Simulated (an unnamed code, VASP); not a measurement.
# TaW5: VASP beside the unnamed code

POSCAR

```
TaW5
1.0
    3.1984602466      0.0000000000      0.0000000000
    0.0000000000      3.1984602466      0.0000000000
    0.0000000000      0.0000000000      9.6333362753
Ta W
1 5
Direct
    0.5000000000      0.5000000000      0.5000000000
    0.0000000000      0.0000000000      0.0000000000
    0.5000000000      0.5000000000      0.1652674463
    0.0000000000      0.0000000000      0.3285636457
    0.0000000000      0.0000000000      0.6714363543
    0.5000000000      0.5000000000      0.8347325537
```

File INCAR.step1:

```
ALGO = Normal
EDIFF = 1E-5
ENCUT = 550
GGA = PE
GGA_COMPAT = False
ISMEAR = 0
LASPH = True
LCHARG = False
LREAL = False
LWAVE = True
NBANDS = 50
NELM = 120
PREC = Accurate
SIGMA = 0.1
```

File INCAR.step2:

```
ALGO = Normal
EDIFF = 1E-6
ENCUT = 550
GGA_COMPAT = False
ISIF = 2
ISMEAR = 0
ISTART = 1
LASPH = True
LCHARG = False
LMIXTAU = True
LREAL = False
LWAVE = False
METAGGA = R2SCAN
NBANDS = 50
NELM = 120
PREC = Accurate
SIGMA = 0.1
```

The input KPOINTS:

```
k-points
0
Gamma
  12 12 4
```

Input for the unnamed code:

```yaml
crystal:
  lattice:
    - [3.1984602466, 0.0, 0.0]
    - [0.0, 3.1984602466, 0.0]
    - [0.0, 0.0, 9.6333362753]
  atoms:
    - { symbol: Ta, position: [0.5, 0.5, 0.5] }
    - { symbol: W, position: [0.0, 0.0, 0.0] }
    - { symbol: W, position: [0.5, 0.5, 0.1652674463] }
    - { symbol: W, position: [0.0, 0.0, 0.3285636457] }
    - { symbol: W, position: [0.0, 0.0, 0.6714363543] }
    - { symbol: W, position: [0.5, 0.5, 0.8347325537] }
basis:
  ecutwfc: 500
kpoints:
  mp_grid: { grid: [12, 12, 4] }
  band_path:
    path:
      - [[0.0, 0.0, 0.0], [0.0, 0.5, 0.0], [0.5, 0.5, 0.0], [0.0, 0.0, 0.0], [0.0, 0.0, 0.5], [0.0, 0.5, 0.5], [0.5, 0.5, 0.5], [0.0, 0.0, 0.5]]
      - [[0.0, 0.5, 0.0], [0.0, 0.5, 0.5]]
      - [[0.5, 0.5, 0.0], [0.5, 0.5, 0.5]]
    npoints: 14
hamiltonian:
  xc: r2scan
scf:
  occupations: { method: gaussian, width: 0.1 }
  n_extra_bands: 15
output:
  forces: true
  stress: true
  eigenvalues: true
  populations: true
  dos: { projected: true, de: 0.02, nscf_kmesh: { grid: [15, 15, 5] } }
  bader: true
```

Alike in both runs: task single point; functional r2SCAN; k mesh 12 × 12 × 4; occupations gaussian, width 0.1 eV; no spin polarisation.

|  | VASP | unnamed code |
| --- | --- | --- |
| version | VASP 6.6.1 | unnamed code |
| potentials or method | VASP PAW PBE potentials, release 64 (Ta_pv, W_sv) | scalar-relativistic, plane waves, PAW |
| plane-wave cutoff (eV) | 550 | 500 |
| valence electrons in the cell | 81 | 83 |

|  | VASP | unnamed code | unnamed code less VASP |
| --- | --- | --- | --- |
| gap on the k mesh at the Fermi level (eV) | none | none | - |
| pressure (GPa) | -3.1 | -4.1 | -1.06 |
| traceless stress, the component that is largest in VASP (GPa) | 0.12 | 0.11 | -0.009 |
| rms of the force components (eV/Å) | 0.026 | 0.030 | +0.0039 |

VASP's potentials were made for PBE, not for r2SCAN. Atom by atom the forces differ by 0.004 eV/Å (rms over components). A gap of «none» marks a metal or a gap that the smearing closes. VASP's potentials hold 81 valence electrons a cell and the unnamed code's 83, so a difference there can come from the potentials and not from the codes.

Spin-orbit coupling is off throughout.

How long it took:

- unnamed code: 5.5 min of wall time on 1 thread of an Intel Xeon at 2.5 GHz (Skylake/Cascade Lake), started by `dft run input.yaml --threads 1 --pin off --max-ram 2560MiB --backend cpu --events-out ev --progress --plain --runs-dir out`.

Each run was timed once on a host shared with other jobs, which can slow it. A run may also have computed things that aren't shown. The unnamed code was a development build. These times show the scale of the cost.
